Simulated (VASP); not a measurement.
# WSe4 (Pm-3m) in VASP: single point with PBE

Aim: the single point of WSe4 with PBE.

Program: VASP 6.6.1. These are calculated values, not measurements. Logs are shortened: lines on timing, memory, paths and dates and some standing lists are left out, and cuts for length are marked.

## 1. The cell of the first run

It takes space group Pm-3m (No. 221, cubic). The conventional cell has a = 5.035 Å, b = 5.035 Å, c = 5.035 Å, α = 90.00°, β = 90.00°, γ = 90.00°. Within 3.3 Å of W (site symmetry m-3m) lie 6 Se at 2.52 Å. Within 3.3 Å of Se (site symmetry 4/mmm) lie 2 W at 2.52 Å. Within 4.7 Å of Se (site symmetry m-3m) lie 12 Se at 3.56 Å and 8 W at 4.36 Å.

The cell was generated, and may not be a known phase.

## 2. Single point, PBE, collinear spin, zero start

Input file INCAR:

```
SYSTEM = WSe4
PREC     = Accurate       ! precision mode
ENCUT    = 500            ! plane-wave cutoff, eV
EDIFF    = 1E-6           ! SCF threshold, eV
ISMEAR   = 0              ! smearing method
SIGMA    = 0.1            ! smearing width, eV
LREAL    = .False.        ! projectors in reciprocal space
LASPH    = .True.         ! aspherical terms in the spheres
NELM     = 200            ! most SCF steps
ALGO     = Normal         ! electronic algorithm
ISIF     = 2              ! what is computed and relaxed
LWAVE    = .False.        ! write WAVECAR
LCHARG   = .False.        ! write CHGCAR
ISPIN    = 2              ! spin polarisation
MAGMOM   = 0 0 0 0 0      ! initial moments
LORBIT   = 11             ! projections on sites
LMAXMIX  = 4              ! l up to which the mixer works
GGA      = PE             ! functional
NBANDS   = 31             ! bands
GGA_COMPAT= .False.
```

Input file KPOINTS:

```
Automatic mesh
0
Gamma
  4 4 4
  0 0 0
```

Input file POSCAR:

```
WSe4
1.0
    5.0348280100      0.0000000000      0.0000000000
    0.0000000000      5.0348280100      0.0000000000
    0.0000000000      0.0000000000      5.0348280100
W Se
1 4
Direct
    0.0000000000      0.0000000000      0.0000000000
    0.5000000000      0.0000000000      0.0000000000
    0.0000000000      0.5000000000      0.0000000000
    0.0000000000      0.0000000000      0.5000000000
    0.5000000000      0.5000000000      0.5000000000
```

Potentials or basis: VASP PAW PBE potentials, release 64 (W_sv, Se).

Started as:

```console
cat potpaw_PBE.64/W_sv/POTCAR potpaw_PBE.64/Se/POTCAR > POTCAR
mpirun -np 1 vasp_std > vasp.out
```

OUTCAR:

```text
SYSTEM = WSe4
   PREC = Accurate
   ENCUT = 500
   EDIFF = 1E-6
   ISMEAR = 0
   LREAL = .False.
   LASPH = .True.
   NELM = 200
   ISIF = 2
   ISPIN = 2
   LORBIT = 11
   GGA = PE

 ion  position               nearest neighbor table
   1  0.000  0.000  0.000-   2 2.52   3 2.52   4 2.52   4 2.52   3 2.52   2 2.52
   2  0.500  0.000  0.000-   1 2.52   1 2.52
   3  0.000  0.500  0.000-   1 2.52   1 2.52
   4  0.000  0.000  0.500-   1 2.52   1 2.52
   5  0.500  0.500  0.500-

  LATTYP: Found a simple cubic cell.
 ALAT       =     5.0348280100

  Lattice vectors:

 A1 = (   5.0348280100,   0.0000000000,   0.0000000000)
 A2 = (   0.0000000000,   5.0348280100,   0.0000000000)
 A3 = (   0.0000000000,   0.0000000000,   5.0348280100)

Analysis of symmetry for initial positions (statically):
=====================================================================
 Subroutine PRICEL returns:
 Original cell was already a primitive cell.

 Routine SETGRP: Setting up the symmetry group for a
 simple cubic supercell.

 Subroutine GETGRP returns: Found 48 space group operations
 (whereof 48 operations were pure point group operations)
 out of a pool of 48 trial point group operations.

The static configuration has the point symmetry O_h .

Analysis of symmetry for dynamics (positions and initial velocities):
=====================================================================
 Subroutine PRICEL returns:
 Original cell was already a primitive cell.

 Routine SETGRP: Setting up the symmetry group for a
 simple cubic supercell.

 Subroutine GETGRP returns: Found 48 space group operations
 (whereof 48 operations were pure point group operations)
 out of a pool of 48 trial point group operations.

The dynamic configuration has the point symmetry O_h .

Analysis of structural, dynamic, and magnetic symmetry:
=====================================================================
 Subroutine PRICEL returns:
 Original cell was already a primitive cell.

 Routine SETGRP: Setting up the symmetry group for a
 simple cubic supercell.

 Subroutine GETGRP returns: Found 48 space group operations
 (whereof 48 operations were pure point group operations)
 out of a pool of 48 trial point group operations.

The overall configuration has the point symmetry O_h .

 Subroutine INISYM returns: Found 48 space group operations
 (whereof 48 operations are pure point group operations),
 and found     1 'primitive' translations

----------------------------------------------------------------------------------------

                                     Primitive cell

  volume of cell :     127.6303

  direct lattice vectors                    reciprocal lattice vectors
     5.034828010  0.000000000  0.000000000     0.198616516  0.000000000  0.000000000
     0.000000000  5.034828010  0.000000000     0.000000000  0.198616516  0.000000000
     0.000000000  0.000000000  5.034828010     0.000000000  0.000000000  0.198616516

  length of vectors
     5.034828010  5.034828010  5.034828010     0.198616516  0.198616516  0.198616516

  position of ions in fractional coordinates (direct lattice)
     0.000000000  0.000000000  0.000000000
     0.500000000  0.000000000  0.000000000
     0.000000000  0.500000000  0.000000000
     0.000000000  0.000000000  0.500000000
     0.500000000  0.500000000  0.500000000

  ion indices of the primitive-cell ions
   primitive index   ion index
                 1           1
                 2           2
                 3           3
                 4           4
                 5           5

----------------------------------------------------------------------------------------

 KPOINTS: Automatic mesh

Automatic generation of k-mesh.
 Grid dimensions read from file:
 generate k-points for:    4    4    4

 Generating k-lattice:

  Cartesian coordinates                     Fractional coordinates (reciprocal lattice)
     0.049654129  0.000000000  0.000000000     0.250000000  0.000000000  0.000000000
     0.000000000  0.049654129  0.000000000     0.000000000  0.250000000  0.000000000
     0.000000000  0.000000000  0.049654129     0.000000000  0.000000000  0.250000000

  Length of vectors
     0.049654129  0.049654129  0.049654129

  Shift w.r.t. Gamma in fractional coordinates (k-lattice)
     0.000000000  0.000000000  0.000000000

 Subroutine IBZKPT returns following result:
 ===========================================

 Found     10 irreducible k-points:

 Following reciprocal coordinates:
            Coordinates               Weight
  0.000000  0.000000  0.000000      1.000000
  0.250000  0.000000  0.000000      6.000000
  0.500000  0.000000  0.000000      3.000000
  0.250000  0.250000  0.000000     12.000000
  0.500000  0.250000  0.000000     12.000000
  0.500000  0.500000  0.000000      3.000000
  0.250000  0.250000  0.250000      8.000000
  0.500000  0.250000  0.250000     12.000000
  0.500000  0.500000  0.250000      6.000000
  0.500000  0.500000  0.500000      1.000000
   k-points           NKPTS =     10   k-points in BZ     NKDIM =     10   number of bands    NBANDS=     31
   number of dos      NEDOS =    301   number of ions     NIONS =      5
   total plane-waves  NPLWV =  64000
   dimension x,y,z NGX =    40 NGY =   40 NGZ =   40
   dimension x,y,z NGXF=    80 NGYF=   80 NGZF=   80
   ions per type =               1   4
   NGX,Y,Z   is equivalent  to a cutoff of  13.21, 13.21, 13.21 a.u.
   NGXF,Y,Z  is equivalent  to a cutoff of  26.42, 26.42, 26.42 a.u.
 SYSTEM =  WSe4
   PREC   = accura    normal or accurate (medium, high low for compatibility)
   ISTART =      0    job   : 0-new  1-cont  2-samecut
   ICHARG =      2    charge: 1-file 2-atom 10-const
   ISPIN  =      2    spin polarized calculation?
   LNONCOLLINEAR =      F non collinear calculations
   LSORBIT =      F    spin-orbit coupling
   LASPH  =      T    aspherical Exc in radial PAW
   ENCUT  =  500.0 eV  36.75 Ry    6.06 a.u.   9.18  9.18  9.18*2*pi/ulx,y,z
   NELM   =    200;   NELMIN=  2; NELMDL= -5     # of ELM steps
   EDIFF  = 0.1E-05   stopping-criterion for ELM
   LREAL  =      F    real-space projection
   EDIFFG = 0.1E-04   stopping-criterion for IOM
   NSW    =      0    number of steps for IOM
   IBRION =     -1    ionic relax: 0-MD 1-quasi-New 2-CG
   NFREE  =      0    steps in history (QN), initial steepest desc. (CG)
   ISIF   =      2    stress and relaxation
   ISYM   =      2    0-nonsym 1-usesym 2-fastsym
   POTIM  = 0.5000    time-step for ionic-motion
   TEBEG  =    0.0;   TEEND  =   0.0 temperature during run
   PSTRESS=    0.0 pullay stress
   NELECT =      38.0000    total number of electrons
   NUPDOWN=      -1.0000    fix difference up-down
   EMIN   =  10.00;   EMAX   =-10.00  energy-range for DOS
   EFERMI =   0.00;   METHOD = LEGACY
   ISMEAR =     0;   SIGMA  =   0.10  broadening in eV -4-tet -1-fermi 0-gaus
   EFERMI_NEDOS =   21; number of points for ismear=-14 and -15
   IALGO  =     38    algorithm
   IMIX   =      4    mixing-type and parameters
     AMIX     =   0.40;   BMIX     =  1.00
     AMIX_MAG =   1.60;   BMIX_MAG =  1.00
  volume/ion in A,a.u.               =      25.53       172.26
  Fermi-wavevector in a.u.,A,eV,Ry     =   1.093162  2.065778 16.259020  1.195004
  Thomas-Fermi vector in A             =   2.229442
   LORBIT       =     11    0 simple, 1 ext, 2 COOP (PROOUT), +10 PAW based schemes
   GGA     = PE    functional components
   LHFCALC =     F    Hartree Fock is set to
   AEXX    =    0.0000 exact exchange contribution
   IVDW    =     0    specifies the selected vdW correction
   LEPSILON=     F    determine dielectric tensor
   LRPA    =     F    only Hartree local field effects (RPA)
 spin polarized calculation
 Gauss-broadening in eV      SIGMA  =   0.10
  energy-cutoff  :      500.00
  volume of cell :      127.63
 maximum number of plane-waves:      3250
 NGX is ok and might be reduce to    40

 number of electron      37.9999986 magnetization       0.0000097

 number of electron      37.9999987 magnetization      -0.0001491

 Free energy of the ion-electron system (eV)
  ---------------------------------------------------
  ext. energy  EPLUGINS =         0.00000000
  ---------------------------------------------------
  free energy    TOTEN  =       -24.54832515 eV

  energy without entropy =      -24.51941033  energy(sigma->0) =      -24.53386774

 E-fermi :   3.2677     XC(G=0):  -9.5858

 val. band max:        3.2524173204   @ k =   0.5000   0.2500   0.0000
 cond. band min:       3.3589966934   @ k =   0.5000   0.2500   0.2500
 fundamental gap:      0.1065793731
 Fermi energy:         3.2677309557

 spin component 1

 k-point     1 :       0.0000    0.0000    0.0000
  band No.  band energies     occupation
      1     -71.6557      1.00000
      2     -35.8415      1.00000
      3     -35.8415      1.00000
      4     -35.8415      1.00000
      5     -10.8666      1.00000
      6      -9.4188      1.00000
[... 23 lines left out ...]
     30      11.3103      0.00000
     31      11.3103      0.00000

 k-point     2 :       0.2500    0.0000    0.0000
  band No.  band energies     occupation
      1     -71.6557      1.00000
      2     -35.8419      1.00000
      3     -35.8415      1.00000
      4     -35.8415      1.00000
      5     -10.6527      1.00000
      6      -9.4480      1.00000
[... 264 lines left out ...]
 k-point    10 :       0.5000    0.5000    0.5000
  band No.  band energies     occupation
      1     -71.6557      1.00000
      2     -35.8419      1.00000
      3     -35.8419      1.00000
      4     -35.8419      1.00000
      5      -9.3645      1.00000
      6      -9.3645      1.00000
[... 23 lines left out ...]
     30      12.4811      0.00000
     31      12.4811      0.00000
 Fermi energy:         3.2677309557

 spin component 2

 k-point     1 :       0.0000    0.0000    0.0000
  band No.  band energies     occupation
      1     -71.6557      1.00000
      2     -35.8415      1.00000
      3     -35.8415      1.00000
      4     -35.8415      1.00000
      5     -10.8666      1.00000
      6      -9.4188      1.00000
[... 23 lines left out ...]
     30      11.3103      0.00000
     31      11.3103      0.00000

 k-point     2 :       0.2500    0.0000    0.0000
  band No.  band energies     occupation
      1     -71.6557      1.00000
      2     -35.8419      1.00000
      3     -35.8415      1.00000
      4     -35.8415      1.00000
      5     -10.6527      1.00000
      6      -9.4480      1.00000
[... 264 lines left out ...]
 k-point    10 :       0.5000    0.5000    0.5000
  band No.  band energies     occupation
      1     -71.6557      1.00000
      2     -35.8419      1.00000
      3     -35.8419      1.00000
      4     -35.8419      1.00000
      5      -9.3645      1.00000
      6      -9.3645      1.00000
[... 23 lines left out ...]
     30      12.4811      0.00000
     31      12.4811      0.00000

------------------------ aborting loop because EDIFF is reached ----------------------------------------

  FORCE on cell =-STRESS in cart. coord.  units (eV):
  Direction    XX          YY          ZZ          XY          YZ          ZX
  --------------------------------------------------------------------------------------
  -------------------------------------------------------------------------------------
  Total       -4.5163183     -4.5163183     -4.5163183      0.0000000     -0.0000000     -0.0000000
  in kB      -56.6945361    -56.6945361    -56.6945361      0.0000000     -0.0000000     -0.0000000
  external PRESSURE =     -56.6945361 kB  Pullay stress =       0.0000000 kB

 VOLUME and BASIS-vectors are now :
 -----------------------------------------------------------------------------
  energy-cutoff  :      500.00
  volume of cell :      127.63
      direct lattice vectors                 reciprocal lattice vectors
     5.034828010  0.000000000  0.000000000     0.198616516  0.000000000  0.000000000
     0.000000000  5.034828010  0.000000000     0.000000000  0.198616516  0.000000000
     0.000000000  0.000000000  5.034828010     0.000000000  0.000000000  0.198616516

 POSITION                                       TOTAL-FORCE (eV/Angst)
 -----------------------------------------------------------------------------------
      0.00000      0.00000      0.00000         0.000000      0.000000      0.000000
      2.51741      0.00000      0.00000         0.000000      0.000000      0.000000
      0.00000      2.51741      0.00000         0.000000      0.000000      0.000000
      0.00000      0.00000      2.51741         0.000000      0.000000      0.000000
      2.51741      2.51741      2.51741         0.000000      0.000000      0.000000
 -----------------------------------------------------------------------------------
    total drift:                                0.000000      0.000000     -0.000000

  FREE ENERGIE OF THE ION-ELECTRON SYSTEM (eV)
  ---------------------------------------------------
  free  energy   TOTEN  =       -24.5483251457 eV

  energy  without entropy=      -24.5194103261  energy(sigma->0) =      -24.53386774

 total charge

# of ion       s       p       d       tot
------------------------------------------
    1        2.302   6.238   3.288  11.829
    2        1.469   2.252   0.039   3.760
    3        1.469   2.252   0.039   3.760
    4        1.469   2.252   0.039   3.760
    5        1.506   2.078   0.008   3.593
--------------------------------------------------
tot          8.215  15.073   3.413  26.702

 magnetization (x)

# of ion       s       p       d       tot
------------------------------------------
    1       -0.000  -0.000   0.000   0.000
    2       -0.000  -0.000  -0.000  -0.000
    3       -0.000  -0.000  -0.000  -0.000
    4       -0.000  -0.000  -0.000  -0.000
    5       -0.000  -0.000  -0.000  -0.000
--------------------------------------------------
tot         -0.000  -0.000   0.000  -0.000
```

Run time: 2.3 min. Hardware: 1 thread of Intel Xeon 8481C, shared host; peak memory 0.31 GiB.

Results:

```
Free energy                                           : -24.5483 eV
Pressure                                              : -5.7 GPa
Band gap on the k mesh                                : zero (filled and empty bands overlap)
Net moment                                            : 0.00 μB per cell
Valence electrons inside the program's atomic spheres : W 11.83; Se 3.76, 3.59 (each value once)
```

Caveat: the cell stands under tension; spin-orbit coupling is left out, which moves the levels of the heavy elements.

The gap in the log of VASP goes by the Fermi energy; the results here count the filled bands.